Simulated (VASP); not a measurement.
# Li: single point with RPBE

Li:

```
Li
1.0
    -1.73937    1.73937    1.73937
     1.73937   -1.73937    1.73937
     1.73937    1.73937   -1.73937
Li
1
Direct
  0.00000 0.00000 0.00000
```

| Property | Result |
| --- | --- |
| Program | VASP 6.6.1 |
| Task | single point |
| Functional | RPBE |
| Potentials or basis | VASP PAW PBE potentials, release 64 (Li_sv) |
| Cutoff | 750 eV |
| k mesh | 11 × 11 × 11 |
| Occupations | fermi-dirac, width 0.1 eV |
| Spin | no spin polarisation |
| Dipole correction | no |
| Further INCAR settings | ALGO = Normal; EDIFF = 1e-06; NBANDS = 8 |

The pressure is -0.2 GPa. The band gap on the k mesh is zero (an odd number of electrons rules out a gap without spin polarisation).

Levels at points of the mesh, in eV from the Fermi level:
```tsv
k point	band 1	band 2	band 3	band 4	band 5	band 6
(0.00, 0.00, 0.00)	-46.80	-3.55	14.43	14.43	14.43	18.88
```

Wall time 12 s on 1 thread of Intel Xeon 8481C (shared host), peak memory 0.15 GiB.

Caveat: the PAW data sets were made with another functional, which shifts forces and pressure a little.
